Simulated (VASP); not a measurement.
# Si2W (I4/mmm) in VASP: notebook

Runs on Si2W. Level: PBE. Tasks: relaxation of cell and atoms, single point.

Everything below comes from runs of VASP 6.6.1. Logs are shortened: lines on timing, memory, paths and dates and some standing lists are left out, and cuts for length are marked.

## 1. The cell of the first run

Symmetry: I4/mmm, No. 139, tetragonal system. Conventional cell: a = 3.123 Å, b = 3.123 Å, c = 7.637 Å, α = 90.00°, β = 90.00°, γ = 90.00°. Within 3.3 Å of Si (site symmetry 4mm) lie 9 Si at 2.54 to 3.12 Å and 5 W at 2.55 Å. W (site symmetry 4/mmm) has 10 Si at 2.55 Å and 4 W at 3.12 Å within 3.4 Å.

## 2. Relaxation of cell and atoms, PBE, target pressure 25 GPa, at which the enthalpy is minimised

File INCAR:

```
ALGO     = Normal         # electronic algorithm
EDIFF    = 1E-6           # SCF threshold, eV
EDIFFG   = -0.008         # ionic threshold
ENCUT    = 600            # plane-wave cutoff, eV
GGA      = PE             # functional
IBRION   = 2              # ionic algorithm
ISIF     = 3              # what is computed and relaxed
ISMEAR   = 0              # smearing method
LASPH    = T              # aspherical terms in the spheres
LCHARG   = F              # write CHGCAR
LREAL    = F              # projectors in reciprocal space
LWAVE    = F              # write WAVECAR
NELM     = 60             # most SCF steps
NSW      = 70             # ionic steps
PREC     = Accurate       # precision mode
PSTRESS  = 250.0        
SIGMA    = 0.1            # smearing width, eV
```

File KPOINTS:

```
k-points
0
Gamma
  18 18 18
```

File POSCAR:

```
Si2W
1.0
   -1.5615485146      1.5615485146      3.8187442469
    1.5615485146     -1.5615485146      3.8187442469
    1.5615485146      1.5615485146     -3.8187442469
Si W
2 1
Direct
    0.3338196028      0.3338196028      0.0000000000
    0.6661803972      0.6661803972      0.0000000000
    0.0000000000      0.0000000000      0.0000000000
```

Potentials or basis: VASP PAW PBE potentials, release 64 (Si, W_sv).

The run is started by

```
cat potpaw_PBE.64/Si/POTCAR potpaw_PBE.64/W_sv/POTCAR > POTCAR
mpirun -np 1 vasp_std > vasp.out
```

OUTCAR:

```text
EDIFF = 1E-6
   EDIFFG = -0.008
   ENCUT = 600
   GGA = PE
   IBRION = 2
   ISIF = 3
   ISMEAR = 0
   LASPH = T
   LREAL = F
   NELM = 60
   NSW = 70
   PREC = Accurate
   PSTRESS = 250.0

 ion  position               nearest neighbor table
   1  0.334  0.334  0.000-   2 2.54   3 2.55   3 2.55   3 2.55   3 2.55   3 2.55   2 2.55   2 2.55
                             2 2.55   2 2.55
   2  0.666  0.666  0.000-   1 2.54   3 2.55   3 2.55   3 2.55   3 2.55   3 2.55   1 2.55   1 2.55
                             1 2.55   1 2.55
   3  0.000  0.000  0.000-   2 2.55   2 2.55   2 2.55   1 2.55   2 2.55   1 2.55   1 2.55   1 2.55
                             1 2.55   2 2.55

  LATTYP: Found a body centered tetragonal cell.
 ALAT       =     3.1230970292
 C/A-ratio  =     2.4454854980

  Lattice vectors:

 A1 = (  -1.5615485146,   1.5615485146,   3.8187442469)
 A2 = (   1.5615485146,  -1.5615485146,   3.8187442469)
 A3 = (   1.5615485146,   1.5615485146,  -3.8187442469)

Analysis of symmetry for initial positions (statically):
=====================================================================
 Subroutine PRICEL returns:
 Original cell was already a primitive cell.

 Routine SETGRP: Setting up the symmetry group for a
 body centered tetragonal supercell.

 Subroutine GETGRP returns: Found 16 space group operations
 (whereof 16 operations were pure point group operations)
 out of a pool of 16 trial point group operations.

The static configuration has the point symmetry D_4h.

Analysis of symmetry for dynamics (positions and initial velocities):
=====================================================================
 Subroutine PRICEL returns:
 Original cell was already a primitive cell.

 Routine SETGRP: Setting up the symmetry group for a
 body centered tetragonal supercell.

 Subroutine GETGRP returns: Found 16 space group operations
 (whereof 16 operations were pure point group operations)
 out of a pool of 16 trial point group operations.

The dynamic configuration has the point symmetry D_4h.

 Subroutine INISYM returns: Found 16 space group operations
 (whereof 16 operations are pure point group operations),
 and found     1 'primitive' translations

----------------------------------------------------------------------------------------

                                     Primitive cell

  volume of cell :      37.2470

  direct lattice vectors                    reciprocal lattice vectors
    -1.561548515  1.561548515  3.818744247     0.000000000  0.320194983  0.130933094
     1.561548515 -1.561548515  3.818744247     0.320194983  0.000000000  0.130933094
     1.561548515  1.561548515 -3.818744247     0.320194983  0.320194983  0.000000000

  length of vectors
     4.411312180  4.411312180  4.411312180     0.345931066  0.345931066  0.452824087

  position of ions in fractional coordinates (direct lattice)
     0.333819603  0.333819603  0.000000000
     0.666180397  0.666180397  0.000000000
     0.000000000  0.000000000  0.000000000

  ion indices of the primitive-cell ions
   primitive index   ion index
                 1           1
                 2           2
                 3           3

----------------------------------------------------------------------------------------

 KPOINTS: k-points

Automatic generation of k-mesh.
 Grid dimensions read from file:
 generate k-points for:   18   18   18

 Generating k-lattice:

  Cartesian coordinates                     Fractional coordinates (reciprocal lattice)
     0.000000000  0.017788610  0.007274061     0.055555556  0.000000000 -0.000000000
     0.017788610  0.000000000  0.007274061     0.000000000  0.055555556 -0.000000000
     0.017788610  0.017788610  0.000000000     0.000000000  0.000000000  0.055555556

  Length of vectors
     0.019218393  0.019218393  0.025156894

  Shift w.r.t. Gamma in fractional coordinates (k-lattice)
     0.000000000  0.000000000  0.000000000

 Subroutine IBZKPT returns following result:
 ===========================================

 Found    480 irreducible k-points:

 Following reciprocal coordinates:
            Coordinates               Weight
  0.000000  0.000000  0.000000      1.000000
  0.055556 -0.000000  0.000000      8.000000
  0.111111 -0.000000  0.000000      8.000000
  0.166667  0.000000 -0.000000      8.000000
  0.222222  0.000000 -0.000000      8.000000
  0.277778 -0.000000  0.000000      8.000000
[... 16 lines left out ...]
 -0.277778  0.055556 -0.000000     16.000000
 -0.222222  0.055556  0.000000     16.000000
 [... further k-points ...]
   k-points           NKPTS =    480   k-points in BZ     NKDIM =    480   number of bands    NBANDS=     15
   number of dos      NEDOS =    301   number of ions     NIONS =      3
   total plane-waves  NPLWV =  46656
   dimension x,y,z NGX =    36 NGY =   36 NGZ =   36
   dimension x,y,z NGXF=    72 NGYF=   72 NGZF=   72
   ions per type =               2   1
[... 54 lines left out ...]

 Free energy of the ion-electron system (eV)
  ---------------------------------------------------
  ext. energy  EPLUGINS =         0.00000000
  ---------------------------------------------------
  free energy    TOTEN  =       -24.53171897 eV

  energy without entropy =      -24.53082048  energy(sigma->0) =      -24.53126973

------------------------ aborting loop because EDIFF is reached ----------------------------------------

  FORCE on cell =-STRESS in cart. coord.  units (eV):
  Direction    XX          YY          ZZ          XY          YZ          ZX
  --------------------------------------------------------------------------------------
  -------------------------------------------------------------------------------------
  Total        5.9780728      5.9780728      6.3634123      0.0000000      0.0000000     -0.0000000
  in kB      257.1462827    257.1462827    273.7216302      0.0000000      0.0000000     -0.0000000
  external PRESSURE =      12.6713985 kB  Pullay stress =     250.0000000 kB

 VOLUME and BASIS-vectors are now :
 -----------------------------------------------------------------------------
  energy-cutoff  :      600.00
  volume of cell :       37.25
      direct lattice vectors                 reciprocal lattice vectors
    -1.561548515  1.561548515  3.818744247     0.000000000  0.320194983  0.130933094
     1.561548515 -1.561548515  3.818744247     0.320194983  0.000000000  0.130933094
     1.561548515  1.561548515 -3.818744247     0.320194983  0.320194983  0.000000000
[... 204 lines left out ...]
  FREE ENERGIE OF THE ION-ELECTRON SYSTEM (eV)
  ---------------------------------------------------
  free  energy   TOTEN  =       -24.5519704100 eV

  energy  without entropy=      -24.5509374769  energy(sigma->0) =      -24.55145394

  enthalpy is  TOTEN    =       -18.7213694288 eV   P V=        5.8306009812

--------------------------------------- Ionic step        7  -------------------------------------------

 number of electron      22.0000001 magnetization

 Free energy of the ion-electron system (eV)
  ---------------------------------------------------
  ext. energy  EPLUGINS =         0.00000000
  ---------------------------------------------------
  free energy    TOTEN  =       -24.55321461 eV

  energy without entropy =      -24.55217714  energy(sigma->0) =      -24.55269588

 E-fermi :  13.1453     XC(G=0): -12.9102

 val. band max:       13.1115295713   @ k =  -0.3889  -0.3889   0.3333
 cond. band min:      13.1510090826   @ k =  -0.4444   0.5000   0.2778
 fundamental gap:      0.0394795113
 Fermi energy:        13.1452552845

 k-point     1 :       0.0000    0.0000    0.0000
  band No.  band energies     occupation
      1     -60.5430      2.00000
      2     -24.9021      2.00000
      3     -24.8142      2.00000
      4     -24.8142      2.00000
      5      -1.6388      2.00000
      6       5.7695      2.00000
      7       9.4003      2.00000
      8       9.4372      2.00000
      9      10.0600      2.00000
     10      10.0600      2.00000
     11      13.8936      0.00000
     12      15.7097      0.00000
     13      16.3860      0.00000
     14      16.5748      0.00000
     15      16.5748      0.00000
[... 397 lines left out ...]
 k-point    24 :      -0.2222    0.0556    0.0000
  band No.  band energies     occupation
      1     -60.5378      2.00000
      2     -24.9398      2.00000
      3     -24.8905      2.00000
      4     -24.8115      2.00000
      5      -0.6627      2.00000
      6       6.0248      2.00000
      7       7.3701      2.00000
      8       9.2572      2.00000
      9      10.0452      2.00000
     10      10.8548      2.00000
     11      11.6620      2.00000
     12      15.0569      0.00000
     13      15.8134      0.00000
     14      17.7669      0.00000
     15      18.0555      0.00000

 [... further k-points ...]

------------------------ aborting loop because EDIFF is reached ----------------------------------------

  FORCE on cell =-STRESS in cart. coord.  units (eV):
  Direction    XX          YY          ZZ          XY          YZ          ZX
  --------------------------------------------------------------------------------------
  -------------------------------------------------------------------------------------
  Total        5.8171852      5.8171852      5.8348516      0.0000000      0.0000000      0.0000000
  in kB      249.3718948    249.3718948    250.1292200      0.0000000      0.0000000      0.0000000
  external PRESSURE =      -0.3756634 kB  Pullay stress =     250.0000000 kB

 VOLUME and BASIS-vectors are now :
 -----------------------------------------------------------------------------
  energy-cutoff  :      600.00
  volume of cell :       37.37
      direct lattice vectors                 reciprocal lattice vectors
    -1.561794431  1.561794431  3.830612635     0.000000000  0.320144566  0.130527424
     1.561794431 -1.561794431  3.830612635     0.320144566  0.000000000  0.130527424
     1.561794431  1.561794431 -3.830612635     0.320144566  0.320144566  0.000000000

 POSITION                                       TOTAL-FORCE (eV/Angst)
 -----------------------------------------------------------------------------------
      0.00000      0.00000      2.55198         0.000000      0.000000      0.006662
      0.00000      0.00000      5.10924        -0.000000     -0.000000     -0.006662
      0.00000      0.00000      0.00000         0.000000      0.000000      0.000000
 -----------------------------------------------------------------------------------
    total drift:                                0.000000      0.000000     -0.000000

  FREE ENERGIE OF THE ION-ELECTRON SYSTEM (eV)
  ---------------------------------------------------
  free  energy   TOTEN  =       -24.5532146126 eV

  energy  without entropy=      -24.5521771386  energy(sigma->0) =      -24.55269588

  enthalpy is  TOTEN    =       -18.7213773813 eV   P V=        5.8318372313

 reached required accuracy - stopping structural energy minimisation
```

It took 16 min on 1 thread of AMD EPYC 9R45 (Zen 5), shared host; peak memory 0.44 GiB.

Results:

| Item | Value |
| --- | --- |
| Free energy | -24.5532 eV |
| Relaxed volume | 12.46 Å³/atom |
| Relaxed cell | a = 4.422 Å, b = 4.422 Å, c = 4.422 Å, α = 138.63°, β = 138.63°, γ = 59.94° |
| Space group after relaxing (to 0.1 Å) | I4/mmm (No. 139) |
| Energy change on relaxing (the run minimises the enthalpy) | -7.2 meV/atom |
| Ionic steps | 7 |
| Pressure after relaxing | 25.0 GPa |
| Largest force after relaxing | 0.007 eV/Å |
| Band gap on the k mesh | zero (bands 11 and 12 overlap by 1.50 eV) |

Forces on the atoms (eV/Å):
```
Si   0.000  0.000  0.007
Si   0.000  0.000 -0.007
W    0.000  0.000  0.000
```

Stress tensor (GPa, compression positive):
```
24.94  0.00  0.00
 0.00 24.94  0.00
 0.00  0.00 25.01
```

The path:
| step | energy change (eV) | largest force (eV/Å) | pressure (GPa) | volume (Å³) |
| --- | --- | --- | --- | --- |
| 1 | 0.0000 | 0.1380 | 26.27 | 37.25 |
| 2 | -0.0793 | 0.0572 | 21.44 | 37.78 |
| 3 | -0.0292 | 0.0688 | 24.60 | 37.43 |
| 4 | -0.0160 | 0.0134 | 25.22 | 37.34 |
| 5 | -0.0201 | 0.0114 | 25.04 | 37.37 |
| 6 | -0.0203 | 0.0125 | 25.04 | 37.37 |
| 7 | -0.0215 | 0.0067 | 24.96 | 37.37 |

Final structure:
```
CELL_PARAMETERS angstrom
-1.56179 1.56179 3.83061
1.56179 -1.56179 3.83061
1.56179 1.56179 -3.83061
ATOMIC_POSITIONS crystal
Si 0.33310 0.33310 0.00000
Si 0.66690 0.66690 0.00000
W 0.00000 0.00000 0.00000
```

Caveat: the cell is relaxed towards a set pressure, so the run minimises the enthalpy, not the energy; spin-orbit coupling is left out, which moves the levels of the heavy elements. PBE usually gives volumes a little too large and moduli too small.

## 3. Single point, PBE

This run uses another cell than the first one, of 11.63 Å³/atom.

File INCAR:

```
PREC = Accurate
ENCUT = 500
EDIFF = 1E-6
ISMEAR = 0
SIGMA = 0.1
LREAL = False
LASPH = True
NELM = 120
ALGO = Normal
ISIF = 2
LWAVE = False
LCHARG = True
GGA = PE
LELF = True
LVHAR = True
NBANDS = 18
GGA_COMPAT = False
```

File KPOINTS:

```
regular mesh
0
Gamma
  30 30 30
```

File POSCAR:

```
Si2W
1.0
   -1.5229567224      1.5229567224      3.7593997153
    1.5229567224     -1.5229567224      3.7593997153
    1.5229567224      1.5229567224     -3.7593997153
Si W
2 1
Direct
    0.3321879610      0.3321879610      0.0000000000
    0.6678120390      0.6678120390      0.0000000000
    0.0000000000      0.0000000000      0.0000000000
```

Potentials or basis: VASP PAW PBE potentials, release 64 (Si, W_sv).

The run is started by

```
cat potpaw_PBE.64/Si/POTCAR potpaw_PBE.64/W_sv/POTCAR > POTCAR
mpirun -np 1 vasp_std > vasp.out
```

It took 7.6 min on 1 thread of Intel Xeon 6975P-C (Granite Rapids), shared host; peak memory 1.1 GiB.

The run converged. Its results:

| Property | Result |
| --- | --- |
| Free energy | -23.9766 eV |
| Pressure | 50.3 GPa |
| Largest force | 0.009 eV/Å |
| Band gap on the k mesh | zero (bands 11 and 12 overlap by 1.72 eV) |

Forces on the atoms (eV/Å):
```
Si   0.000  0.000 -0.009
Si   0.000  0.000  0.009
W    0.000  0.000  0.000
```

Stress tensor (GPa, compression positive):
```
50.32  0.00  0.00
 0.00 50.32  0.00
 0.00  0.00 50.20
```

Levels at points of the mesh, in eV from the Fermi level:
```
           k point  band 9  band 10  band 11  band 12  band 13  band 14
(0.00, 0.00, 0.00)   -3.31    -3.31     0.85     2.22     3.74     3.74
(0.50, 0.00, 0.00)   -3.42    -3.14    -0.64     3.01     3.47     4.16
(0.50, 0.50, 0.00)   -5.54    -4.02    -1.64     3.17     3.79     3.96
(0.50, 0.50, 0.50)   -0.82    -0.82    -0.64    -0.64     1.09     4.83
```

Caveat: the cell stands under pressure; spin-orbit coupling is left out, which moves the levels of the heavy elements.

## 4. Single point, PBE

This run uses another cell than the first one, of 13.67 Å³/atom.

File INCAR:

```
  PREC = Accurate
  ENCUT = 520
  EDIFF = 1E-6
  ISMEAR = 0
  SIGMA = 0.1
  LREAL = False
  LASPH = True
  NELM = 80
  ALGO = Normal
  ISIF = 2
  LWAVE = False
  LCHARG = False
  GGA = PE
  NBANDS = 18
```

File KPOINTS:

```
Automatic mesh
0
Gamma
  18 18 18
```

File POSCAR:

```
Si2W
1.0
   -1.6144976572      1.6144976572      3.9334138760
    1.6144976572     -1.6144976572      3.9334138760
    1.6144976572      1.6144976572     -3.9334138760
Si W
2 1
Direct
    0.3345744052      0.3345744052      0.0000000000
    0.6654255948      0.6654255948      0.0000000000
    0.0000000000      0.0000000000      0.0000000000
```

The run is started by

```
cat potpaw_PBE.64/Si/POTCAR potpaw_PBE.64/W_sv/POTCAR > POTCAR
mpirun -np 1 vasp_std > vasp.out
```

Run time: 4.4 min. Hardware: 1 thread of Intel Xeon Platinum 8488C (Sapphire Rapids), shared host; peak memory 0.47 GiB.

It converged, with:

| Quantity | Value |
| --- | --- |
| Free energy | -24.8157 eV |
| Pressure | 0.1 GPa |
| Largest force | 0.004 eV/Å |
| Band gap on the k mesh | zero (bands 11 and 12 overlap by 1.25 eV) |

Forces in eV/Å, atoms in the order of the input:
```
Si   0.000  0.000 -0.004
Si   0.000  0.000  0.004
W    0.000  0.000  0.000
```

Levels at points of the mesh, in eV from the Fermi level:
```csv
k point,band 8,band 9,band 10,band 11,band 12,band 13,band 14,band 15
"(0.00, 0.00, 0.00)",-3.25,-2.81,-2.81,0.60,2.65,2.98,3.03,3.03
"(0.50, 0.00, 0.00)",-4.82,-2.75,-2.71,-0.42,2.65,2.75,3.90,4.31
"(0.50, 0.50, 0.00)",-5.50,-4.96,-3.19,-1.76,2.73,2.91,3.06,3.85
"(0.50, 0.50, 0.50)",-2.54,-0.85,-0.85,-0.49,-0.49,0.78,4.44,4.73
```

Caveat: spin-orbit coupling is left out, which moves the levels of the heavy elements.

## 5. The runs side by side

```tsv
task	cell	k mesh	cutoff (eV)	gap on the mesh (eV)	pressure (GPa)	largest force (eV/Å)
relaxation of cell and atoms	relaxed to 25 GPa from a = 4.411 Å, angles 138.5, 138.5, 60.1°, 3 atoms, atomic positions A	18 × 18 × 18	600	none	25.0	0.01
single point	a = 4.333 Å, angles 138.8, 138.8, 59.6°, 3 atoms, atomic positions B	30 × 30 × 30	500	none	50.3	0.01
single point	a = 4.548 Å, angles 138.4, 138.4, 60.3°, 3 atoms, atomic positions C	18 × 18 × 18	520	none	0.1	-
```

Alike in all rows: level PBE; potentials or basis VASP PAW PBE potentials, release 64 (Si, W_sv); no spin polarisation; smearing gaussian 0.1 eV.

Caveats: spin-orbit coupling is left out, which moves the levels of the heavy elements; the cell is relaxed towards a set pressure, so the run minimises the enthalpy, not the energy (at least some runs); the cell stands under pressure (at least some runs).

Total energies depend on the potentials used, so only differences within one code and one set of settings carry meaning.

The gap in the log of VASP goes by the Fermi energy; the results here count the filled bands.